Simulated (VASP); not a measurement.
Input of a VASP 6.6.1 run:

The input INCAR:

```
SYSTEM = BN
ALGO     = Normal         ! electronic algorithm
EDIFF    = 1E-6           ! SCF threshold, eV
ENCUT    = 600            ! plane-wave cutoff, eV
GGA      = PE             ! functional
GGA_COMPAT= .FALSE.      
ISIF     = 2              ! what is computed and relaxed
ISMEAR   = 0              ! smearing method
LASPH    = .TRUE.         ! aspherical terms in the spheres
LCHARG   = .FALSE.        ! write CHGCAR
LREAL    = .FALSE.        ! projectors in reciprocal space
LWAVE    = .FALSE.        ! write WAVECAR
NBANDS   = 16             ! bands
NELM     = 120            ! most SCF steps
PREC     = Accurate       ! precision mode
SIGMA    = 0.01           ! smearing width, eV
```

File KPOINTS:

```
k-points
0
G
  12 12 6
  0 0 0
```

File POSCAR:

```
BN
1.0
    2.5540675913      0.0000000000      0.0000000000
   -1.2770337957      2.2118874171      0.0000000000
    0.0000000000      0.0000000000      4.2238942781
B N
2 2
Direct
    0.3333333333      0.6666666667     -0.0379258318
    0.6666666667      0.3333333333      0.4620741682
    0.3333333333      0.6666666667      0.4119258318
    0.6666666667      0.3333333333      0.9119258318
```

Potentials or basis: VASP PAW PBE potentials, release 64 (B, N).

Launch:

```console
$ cat potpaw_PBE.64/B/POTCAR potpaw_PBE.64/N/POTCAR > POTCAR
$ mpirun -np 1 vasp_std > vasp.out
```

(1) What does it give for the largest force?

(2) What does it give for the pressure?

(3) Estimate the band gap on the k mesh.

Answers

(1) 2.345 eV/Å.

(2) 18.3 GPa.

(3) 3.78 eV (least direct gap 6.23 eV).

Caveat: the cell differs from its parent crystal (atoms moved along the polar distortion); the stress differs along the axes, from 5 to 46 GPa; forces of over 1 eV/Å act on the atoms, so gaps and moduli don't describe the material at rest.

The PBE single point behind this (4 atoms in its input) took 23 s of wall time on one MPI rank of Intel Xeon 8481C. The host was shared with other jobs.
